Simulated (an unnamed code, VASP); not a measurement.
## ZnGe3 in VASP and in the unnamed code

```
Zn Ge
1.0
     4.28203    0.02374   -0.03105
     0.02374    4.27845   -0.00452
    -0.03105   -0.00452    4.30279
Zn Ge
1 3
Direct
  0.00443 0.00097 0.00818
  0.99253 0.49541 0.50578
  0.49580 0.99701 0.50612
  0.50687 0.50531 0.00085
```

Alike in both runs: task single point; functional PBE; k mesh 4 × 4 × 4; occupations gaussian, width 0.1 eV; no spin polarisation.

|  | VASP | unnamed code |
| --- | --- | --- |
| version | VASP 6.6.1 | unnamed code |
| potentials or method | VASP PAW PBE potentials, release 64 (Zn, Ge_d), cutoff 520 eV | plane waves, PAW |
| valence electrons in the cell | 54 | 54 |

|  | VASP | unnamed code | unnamed code less VASP |
| --- | --- | --- | --- |
| pressure (GPa) | -3.9 | -3.9 | -0.07 |
| traceless stress, the component that is largest in VASP (GPa) | 0.61 | 0.61 | -0.001 |
| rms of the force components (eV/Å) | 0.013 | 0.013 | -0.0001 |

Atom by atom the forces differ by 0.001 eV/Å (rms over components). The unnamed code's warnings: stress scf threshold loose.

The k mesh is coarse, so the values compare programs but aren't converged.
